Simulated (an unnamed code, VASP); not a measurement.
# CaZr2N3 in VASP and in the unnamed code

```
Ca Zr N
1.0
     3.00762    1.73645    3.46832
    -3.00762    1.73645    3.46832
     0.00000   -3.47290    3.46832
Ca Zr N
1 2 3
Direct
  0.00000 0.00000 0.00000
  0.72796 0.72796 0.72796
  0.27204 0.27204 0.27204
  0.50000 0.00000 0.00000
  0.00000 0.50000 0.00000
  0.00000 0.00000 0.50000
```

Change from the starting cell: species swapped into the Ce2AlFe3 type (R-3m, No. 166).

Alike in both runs: task single point; functional PBE; k mesh 6 × 6 × 6; occupations gaussian, width 0.1 eV; collinear spin.

```csv
,VASP,unnamed code
version,VASP 6.6.1,unnamed code
potentials or method,"VASP PAW PBE potentials, release 64 (Ca_sv, Zr_sv, N)","scalar-relativistic, plane waves, PAW"
plane-wave cutoff (eV),520,420
valence electrons in the cell,49,49
```

```csv
,VASP,unnamed code,unnamed code less VASP
gap on the k mesh at the Fermi level (eV),none,none,-
pressure (GPa),0.2,0.0,-0.23
"traceless stress, the component that is largest in VASP (GPa)",-0.02,-0.11,-0.095
rms of the force components (eV/Å),0.003,0.012,+0.0088
net moment per atom (μB),0.09,0.09,0.000
size of the moment on the site where the two differ most (μB),0.14,0.07,-0.071
```

Site moments also hang on the region over which each program counts them. Atom by atom the forces differ by 0.015 eV/Å (rms over components). A gap of «none» marks a metal or a gap that the smearing closes. With one functional, cell and mesh, what is left measures potentials, basis and numerics.

How long it took:

|  | VASP | unnamed code |
| --- | --- | --- |
| wall time | not given | 24 s |
| run on | 1 core | 1 thread |
| processor | Intel Xeon 6975P-C (Granite Rapids) | AMD EPYC 7R43 (Zen 3) |
| launch command | `mpirun -np 1 vasp_std > vasp.out` | `dft run input.yaml --threads 1 --pin off --max-ram 2560MiB --backend cpu --events-out ev --progress --plain --runs-dir out` |

Each run was timed once on a shared host, so it is rough. A run may also have computed things that aren't shown. The unnamed code was a development build.
